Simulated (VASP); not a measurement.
Crystal: In2S.

```
CELL_PARAMETERS angstrom
3.77096 0.00000 0.00000
0.00000 2.74490 3.88798
0.00000 -2.74490 3.88798
ATOMIC_POSITIONS crystal
In 0.00000 0.27825 0.27825
In 0.00000 0.62938 0.62938
S 0.50000 0.40235 0.40235
```

The cell was generated, and may not be a known phase.

| Property | Result |
| --- | --- |
| Program | VASP 6.6.1 |
| Task | relaxation of cell and atoms |
| Functional | PBE |
| Potentials or basis | VASP PAW PBE potentials, release 64 (In_d, S) |
| Cutoff | 500 eV |
| k mesh | 4 × 3 × 3 |
| Occupations | gaussian, width 0.15 eV |
| Spin | no spin polarisation |

At the start: pressure 26.6 GPa; volume 26.83 Å³/atom.

Problem. How do energy, volume and symmetry change on relaxing?

Solution. Over 13 steps the energy falls by 1186.5 meV/atom and the volume is 34.37 Å³/atom (+28.1 %); space group Amm2 (No. 38, to 0.1 Å) before, Cmmm (No. 65, to 0.1 Å).

The path:
```tsv
step	energy change (eV)	largest force (eV/Å)	pressure (GPa)	volume (Å³)
1	0.0000	8.3971	26.61	80.49
2	-1.6412	1.0822	-3.72	140.06
3	-3.2243	0.4481	-0.96	105.79
4	-3.2377	0.5176	-0.55	104.51
5	-3.2433	0.6284	0.09	102.70
6	-3.2434	0.5980	-0.08	103.17
7	-3.3205	0.5376	-0.08	103.59
8	-3.5034	0.2450	-0.32	104.42
9	-3.3614	0.8129	0.01	104.01
10	-3.5469	0.2251	-0.63	104.59
11	-3.5470	0.3210	0.88	101.13
12	-3.5576	0.1308	0.08	102.83
13	-3.5594	0.0625	0.02	103.11
```

Final structure:
```xyz
3
Lattice="3.8455 0.0000 0.0000 0.0000 2.8967 4.6280 0.0000 -2.8967 4.6280" Properties=species:S:1:pos:R:3 pbc="T T T"
In    0.0000    0.0000    2.1651
In    0.0000    0.0000    5.9093
S     1.9227    0.0000    4.0508
```

Caveat: the k points lie up to 0.43 Å⁻¹ apart in the final cell; the volume moved by over 15 % at a fixed basis, so the end points are rough; the relaxation stopped at a loose force limit of 0.08 eV/Å, so its end isn't a converged minimum.

Time and hardware: the PBE cell relaxation behind this (3 atoms in its input) took 5.1 min (wall time) on one MPI rank of Intel Xeon 8481C. Command: `mpirun -np 1 vasp_std > vasp.out`. The host was shared, so the time is rough.
